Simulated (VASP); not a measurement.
# Ti12S in VASP: single point with PBE

Aim: the single point of Ti12S with PBE.

Everything below comes from runs of VASP 6.6.1. Logs are shortened: lines on timing, memory, paths and dates and some standing lists are left out, and cuts for length are marked.

## 1. The cell of the first run

The cell holds a slab with vacuum, 13 atoms: a = 5.876 Å, b = 4.650 Å, c = 21.284 Å, α = 90.00°, β = 90.00°, γ = 90.00°.

## 2. Single point, PBE

Input file INCAR:

```
SYSTEM = Ti12S
PREC     = Accurate       ! precision mode
ENCUT    = 520            ! plane-wave cutoff, eV
EDIFF    = 1E-6           ! SCF threshold, eV
ISMEAR   = 0              ! smearing method
SIGMA    = 0.1            ! smearing width, eV
LREAL    = .FALSE.        ! projectors in reciprocal space
LASPH    = .TRUE.         ! aspherical terms in the spheres
NELM     = 100            ! most SCF steps
ALGO     = Normal         ! electronic algorithm
ISIF     = 2              ! what is computed and relaxed
LWAVE    = .FALSE.        ! write WAVECAR
LCHARG   = .TRUE.         ! write CHGCAR
LDIPOL   = .TRUE.       
IDIPOL   = 3            
DIPOL    = 0.5 0.5 0.342
GGA      = PE             ! functional
LELF     = .TRUE.         ! ELF
LVHAR    = .TRUE.       
LVACPOTAV= .TRUE.       
NBANDS   = 87             ! bands
```

Input file KPOINTS:

```
regular mesh
0
G
  5 6 1
  0 0 0
```

Input file POSCAR:

```
Ti12S
1.0
    5.8763264169      0.0000000000      0.0000000000
    0.0000000000      4.6504654180      0.0000000000
    0.0000000000      0.0000000000     21.2842241737
Ti S
12 1
Direct
    0.0000000000      0.7500000000      0.1879326194
    0.5000000000      0.7500000000      0.1879326194
    0.2500000000      0.2500000000      0.2277825407
    0.7500000000      0.2500000000      0.2277825407
    0.2500000000      0.7500000000      0.3074823835
    0.7500000000      0.7500000000      0.3074823835
    0.0000000000      0.2500000000      0.3461291986
    0.5000000000      0.2500000000      0.3461291986
    0.0000000000      0.7500000000      0.4220680061
    0.5000000000      0.7500000000      0.4220680061
    0.2500000000      0.2500000000      0.4596937193
    0.7500000000      0.2500000000      0.4596937193
    0.4166666667      0.4166666667      0.5425771249
```

Potentials or basis: VASP PAW PBE potentials, release 64 (Ti_sv, S).

Run with:

```console
> cat potpaw_PBE.64/Ti_sv/POTCAR potpaw_PBE.64/S/POTCAR > POTCAR
> mpirun -np 1 vasp_std > vasp.out
```

OUTCAR:

```text
SYSTEM = Ti12S
   PREC = Accurate
   ENCUT = 520
   EDIFF = 1E-6
   ISMEAR = 0
   LREAL = .FALSE.
   LASPH = .TRUE.
   NELM = 100
   ISIF = 2
   GGA = PE

 ion  position               nearest neighbor table
   1  0.000  0.750  0.188-   3 2.88   4 2.88   3 2.88   4 2.88
   2  0.500  0.750  0.188-   3 2.88   4 2.88   3 2.88   4 2.88
   3  0.250  0.250  0.228-   1 2.88   2 2.88   1 2.88   2 2.88   5 2.88   5 2.88   8 2.92   7 2.92

   4  0.750  0.250  0.228-   1 2.88   2 2.88   1 2.88   2 2.88   6 2.88   6 2.88   8 2.92   7 2.92

   5  0.250  0.750  0.307-   9 2.85  10 2.85   7 2.87   8 2.87   7 2.87   8 2.87   3 2.88   3 2.88

   6  0.750  0.750  0.307-   9 2.85  10 2.85   7 2.87   8 2.87   7 2.87   8 2.87   4 2.88   4 2.88

   7  0.000  0.250  0.346-  11 2.83  12 2.83   9 2.83   9 2.83   5 2.87   5 2.87   6 2.87   6 2.87
                             3 2.92   4 2.92
   8  0.500  0.250  0.346-  11 2.83  12 2.83  10 2.83  10 2.83   5 2.87   5 2.87   6 2.87   6 2.87
                             3 2.92   4 2.92
   9  0.000  0.750  0.422-   7 2.83   7 2.83   5 2.85   6 2.85  12 2.86  11 2.86  11 2.86  12 2.86

  10  0.500  0.750  0.422-   8 2.83   8 2.83   5 2.85   6 2.85  12 2.86  11 2.86  11 2.86  12 2.86

  11  0.250  0.250  0.460-  13 2.16   8 2.83   7 2.83  10 2.86   9 2.86   9 2.86  10 2.86
  12  0.750  0.250  0.460-  13 2.75   8 2.83   7 2.83  10 2.86   9 2.86   9 2.86  10 2.86
  13  0.417  0.417  0.543-  11 2.16  12 2.75

  LATTYP: Found a simple orthorhombic cell.
 ALAT       =     4.6504654180
 B/A-ratio  =     1.2635996376
 C/A-ratio  =     4.5767944196

  Lattice vectors:

 A1 = (   0.0000000000,  -4.6504654180,   0.0000000000)
 A2 = (   5.8763264169,   0.0000000000,   0.0000000000)
 A3 = (   0.0000000000,   0.0000000000,  21.2842241737)

Analysis of symmetry for initial positions (statically):
=====================================================================
 Subroutine PRICEL returns:
 Original cell was already a primitive cell.

 Routine SETGRP: Setting up the symmetry group for a
 simple orthorhombic supercell.

 Subroutine GETGRP returns: Found  1 space group operations
 (whereof  1 operations were pure point group operations)
 out of a pool of  8 trial point group operations.

The static configuration has the point symmetry C_1 .

Analysis of symmetry for dynamics (positions and initial velocities):
=====================================================================
 Subroutine PRICEL returns:
 Original cell was already a primitive cell.

 Routine SETGRP: Setting up the symmetry group for a
 simple orthorhombic supercell.

 Subroutine GETGRP returns: Found  1 space group operations
 (whereof  1 operations were pure point group operations)
 out of a pool of  8 trial point group operations.

The dynamic configuration has the point symmetry C_1 .

 Subroutine INISYM returns: Found  1 space group operations
 (whereof  1 operations are pure point group operations),
 and found     1 'primitive' translations

----------------------------------------------------------------------------------------

                                     Primitive cell

  volume of cell :     581.6479

  direct lattice vectors                    reciprocal lattice vectors
     5.876326417  0.000000000  0.000000000     0.170174345  0.000000000  0.000000000
     0.000000000  4.650465418  0.000000000     0.000000000  0.215032241  0.000000000
     0.000000000  0.000000000 21.284224174     0.000000000  0.000000000  0.046983155

  length of vectors
     5.876326417  4.650465418 21.284224174     0.170174345  0.215032241  0.046983155

  position of ions in fractional coordinates (direct lattice)
     0.000000000  0.750000000  0.187932619
     0.500000000  0.750000000  0.187932619
     0.250000000  0.250000000  0.227782541
     0.750000000  0.250000000  0.227782541
     0.250000000  0.750000000  0.307482384
     0.750000000  0.750000000  0.307482384
     0.000000000  0.250000000  0.346129199
     0.500000000  0.250000000  0.346129199
     0.000000000  0.750000000  0.422068006
     0.500000000  0.750000000  0.422068006
     0.250000000  0.250000000  0.459693719
     0.750000000  0.250000000  0.459693719
     0.416666667  0.416666667  0.542577125
[... 30 lines left out ...]
     0.000000000  0.000000000  0.046983155     0.000000000  0.000000000  1.000000000

  Length of vectors
     0.034034869  0.035838707  0.046983155

  Shift w.r.t. Gamma in fractional coordinates (k-lattice)
     0.000000000  0.000000000  0.000000000

 Subroutine IBZKPT returns following result:
 ===========================================

 Found     16 irreducible k-points:

 Following reciprocal coordinates:
            Coordinates               Weight
  0.000000  0.000000  0.000000      1.000000
  0.200000  0.000000  0.000000      2.000000
  0.400000  0.000000  0.000000      2.000000
  0.000000  0.166667  0.000000      2.000000
  0.200000  0.166667  0.000000      2.000000
 -0.200000  0.166667  0.000000      2.000000
[... 8 lines left out ...]
  0.200000  0.500000  0.000000      2.000000
  0.400000  0.500000  0.000000      2.000000
   k-points           NKPTS =     16   k-points in BZ     NKDIM =     16   number of bands    NBANDS=     87
   number of dos      NEDOS =    301   number of ions     NIONS =     13
   total plane-waves  NPLWV = 276480
   dimension x,y,z NGX =    48 NGY =   36 NGZ =  160
   dimension x,y,z NGXF=    96 NGYF=   72 NGZF=  320
   ions per type =              12   1
   NGX,Y,Z   is equivalent  to a cutoff of  13.58, 12.87, 12.50 a.u.
   NGXF,Y,Z  is equivalent  to a cutoff of  27.16, 25.74, 24.99 a.u.
 SYSTEM =  Ti12S
   PREC   = accura    normal or accurate (medium, high low for compatibility)
   ISTART =      0    job   : 0-new  1-cont  2-samecut
   ICHARG =      2    charge: 1-file 2-atom 10-const
   ISPIN  =      1    spin polarized calculation?
   LNONCOLLINEAR =      F non collinear calculations
   LSORBIT =      F    spin-orbit coupling
   LASPH  =      T    aspherical Exc in radial PAW
   ENCUT  =  520.0 eV  38.22 Ry    6.18 a.u.  10.93  8.65 39.57*2*pi/ulx,y,z
   NELM   =    100;   NELMIN=  2; NELMDL= -5     # of ELM steps
   EDIFF  = 0.1E-05   stopping-criterion for ELM
   LREAL  =      F    real-space projection
   EDIFFG = 0.1E-04   stopping-criterion for IOM
   NSW    =      0    number of steps for IOM
   IBRION =     -1    ionic relax: 0-MD 1-quasi-New 2-CG
   NFREE  =      0    steps in history (QN), initial steepest desc. (CG)
   ISIF   =      2    stress and relaxation
   ISYM   =      2    0-nonsym 1-usesym 2-fastsym
   POTIM  = 0.5000    time-step for ionic-motion
   TEBEG  =    0.0;   TEEND  =   0.0 temperature during run
   PSTRESS=    0.0 pullay stress
   NELECT =     150.0000    total number of electrons
   NUPDOWN=      -1.0000    fix difference up-down
   EMIN   =  10.00;   EMAX   =-10.00  energy-range for DOS
   EFERMI =   0.00;   METHOD = LEGACY
   ISMEAR =     0;   SIGMA  =   0.10  broadening in eV -4-tet -1-fermi 0-gaus
   EFERMI_NEDOS =   21; number of points for ismear=-14 and -15
   IALGO  =     38    algorithm
   IMIX   =      4    mixing-type and parameters
     AMIX     =   0.40;   BMIX     =  1.00
     AMIX_MAG =   1.60;   BMIX_MAG =  1.00
  volume/ion in A,a.u.               =      44.74       301.93
  Fermi-wavevector in a.u.,A,eV,Ry     =   1.042042  1.969174 14.773905  1.085851
  Thomas-Fermi vector in A             =   2.176690
   LORBIT       =      0    0 simple, 1 ext, 2 COOP (PROOUT), +10 PAW based schemes
   GGA     = PE    functional components
   LHFCALC =     F    Hartree Fock is set to
   AEXX    =    0.0000 exact exchange contribution
   IVDW    =     0    specifies the selected vdW correction
   LEPSILON=     F    determine dielectric tensor
   LRPA    =     F    only Hartree local field effects (RPA)
 non-spin polarized calculation
 Gauss-broadening in eV      SIGMA  =   0.10
  energy-cutoff  :      520.00
  volume of cell :      581.65
 maximum number of plane-waves:     15708
 NGX is ok and might be reduce to    48

 dipolmoment           0.000000      0.000000     -0.015321 electrons x Angstroem

 number of electron     150.0000022 magnetization

 dipolmoment           0.000000      0.000000      0.221220 electrons x Angstroem

 Free energy of the ion-electron system (eV)
  ---------------------------------------------------
  ext. energy  EPLUGINS =         0.00000000
  ---------------------------------------------------
  free energy    TOTEN  =       -93.90480059 eV

  energy without entropy =      -93.80783776  energy(sigma->0) =      -93.85631917

 E-fermi :   0.5516     XC(G=0):  -5.3456

 val. band max:        0.5445264541   @ k =   0.4000   0.3333   0.0000
 cond. band min:       0.5557717312   @ k =   0.0000   0.0000   0.0000
 fundamental gap:      0.0112452771
 Fermi energy:         0.5515911723

 k-point     1 :       0.0000    0.0000    0.0000
  band No.  band energies     occupation
      1     -56.4929      2.00000
      2     -56.4482      2.00000
      3     -56.4155      2.00000
      4     -56.2872      2.00000
      5     -56.2386      2.00000
      6     -56.2154      2.00000
[... 1429 lines left out ...]
     86       1.0328      0.00000
     87       1.1160      0.00000

------------------------ aborting loop because EDIFF is reached ----------------------------------------

  FORCE on cell =-STRESS in cart. coord.  units (eV):
  Direction    XX          YY          ZZ          XY          YZ          ZX
  --------------------------------------------------------------------------------------
  -------------------------------------------------------------------------------------
  Total       -4.0274889     -2.7412309     -1.3189025      0.5587952      0.8698640      2.4931342
  in kB      -11.0939137     -7.5508536     -3.6329808      1.5392284      2.3960827      6.8674590
  external PRESSURE =      -7.4259160 kB  Pullay stress =       0.0000000 kB

 VOLUME and BASIS-vectors are now :
 -----------------------------------------------------------------------------
  energy-cutoff  :      520.00
  volume of cell :      581.65
      direct lattice vectors                 reciprocal lattice vectors
     5.876326417  0.000000000  0.000000000     0.170174345  0.000000000  0.000000000
     0.000000000  4.650465418  0.000000000     0.000000000  0.215032241  0.000000000
     0.000000000  0.000000000 21.284224174     0.000000000  0.000000000  0.046983155

 POSITION                                       TOTAL-FORCE (eV/Angst)
 -----------------------------------------------------------------------------------
      0.00000      3.48785      4.00000        -0.018006     -0.003771      0.313986
      2.93816      3.48785      4.00000         0.009264     -0.004881      0.320709
      1.46908      1.16262      4.84817         0.014357     -0.006699      0.067922
      4.40724      1.16262      4.84817        -0.015924     -0.010258      0.066662
      1.46908      3.48785      6.54452        -0.007662      0.093266     -0.288530
      4.40724      3.48785      6.54452         0.060369      0.051034     -0.427982
      0.00000      1.16262      7.36709        -0.072037     -0.079512     -0.084784
      2.93816      1.16262      7.36709         0.062259     -0.036529     -0.307014
      0.00000      3.48785      8.98339        -0.162216     -0.034044     -0.399164
      2.93816      3.48785      8.98339         0.002899     -0.230395      0.625339
      1.46908      1.16262      9.78422        -0.566861     -0.326511     -0.887872
      4.40724      1.16262      9.78422        -0.697507      0.185079      1.001219
      2.44847      1.93769     11.54833         1.391066      0.403221     -0.000491
 -----------------------------------------------------------------------------------
    total drift:                               -0.000065     -0.000079      0.000278

  FREE ENERGIE OF THE ION-ELECTRON SYSTEM (eV)
  ---------------------------------------------------
  free  energy   TOTEN  =       -93.9048005871 eV

  energy  without entropy=      -93.8078377606  energy(sigma->0) =      -93.85631917

 vacuum level on the upper side and lower side of the slab         5.769         4.304
```

Wall time 40 min (1 thread of Intel Xeon Platinum 8488C (Sapphire Rapids), shared host); peak memory 0.9 GiB.

Results:

```yaml
Free_energy: -93.9048 eV
Largest_force: 1.448 eV/Å
Band_gap_on_the_k_mesh: zero (bands 75 and 76 overlap by 0.29 eV)
```

Forces in eV/Å, atoms in the order of the input:
```
Ti  -0.018 -0.004  0.314
Ti   0.009 -0.005  0.321
Ti   0.014 -0.007  0.068
Ti  -0.016 -0.010  0.067
Ti  -0.008  0.093 -0.289
Ti   0.060  0.051 -0.428
Ti  -0.072 -0.080 -0.085
Ti   0.062 -0.037 -0.307
Ti  -0.162 -0.034 -0.399
Ti   0.003 -0.230  0.625
Ti  -0.567 -0.327 -0.888
Ti  -0.698  0.185  1.001
S    1.391  0.403  0.000
```
